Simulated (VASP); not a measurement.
A run of VASP 6.6.1 is set up as follows.

File INCAR:

```
SYSTEM = OsBrCl
ALGO = Normal
DIPOL = 0.5 0.5 0.301
EDIFF = 1E-6
ENCUT = 520
GGA = PE
IDIPOL = 3
ISIF = 2
ISMEAR = -1
LASPH = .True.
LCHARG = .False.
LDIPOL = .True.
LREAL = .False.
LWAVE = .False.
NBANDS = 18
NELM = 80
PREC = Accurate
SIGMA = 0.02
```

File KPOINTS:

```
k-points
0
Gamma
  12 12 1
  0 0 0
```

POSCAR

```
OsBrCl
1.0
    3.7495462297      0.0000000000      0.0000000000
   -1.8747731148      3.2472022876      0.0000000000
    0.0000000000      0.0000000000     29.9062340536
Os Cl Br
1 1 1
Direct
    0.0000000000      0.0000000000      0.3015519955
    0.3333333333      0.6666666667      0.3411622137
    0.6666666667      0.3333333333      0.2601075888
```

Potentials or basis: VASP PAW PBE potentials, release 64 (Os, Cl, Br).

The run is started by

```sh
$ cat potpaw_PBE.64/Os/POTCAR potpaw_PBE.64/Cl/POTCAR potpaw_PBE.64/Br/POTCAR > POTCAR
$ mpirun -np 1 vasp_std > vasp.out
```

Task: What does it give for the largest force?

Result: 0.051 eV/Å.

Task: Estimate the band gap on the k mesh.

Result: 1.27 eV.

Forces on the atoms (eV/Å):
```
Os   0.000  0.000 -0.003
Cl   0.000  0.000  0.051
Br   0.000  0.000 -0.048
```

Caveat: spin-orbit coupling is left out, which moves the levels of the heavy elements.

Time and hardware: the PBE single point behind this (3 atoms in its input) took 2 min of wall time on one MPI rank of Intel Xeon 6975P-C (Granite Rapids). The host was shared with other jobs, which can slow a run.
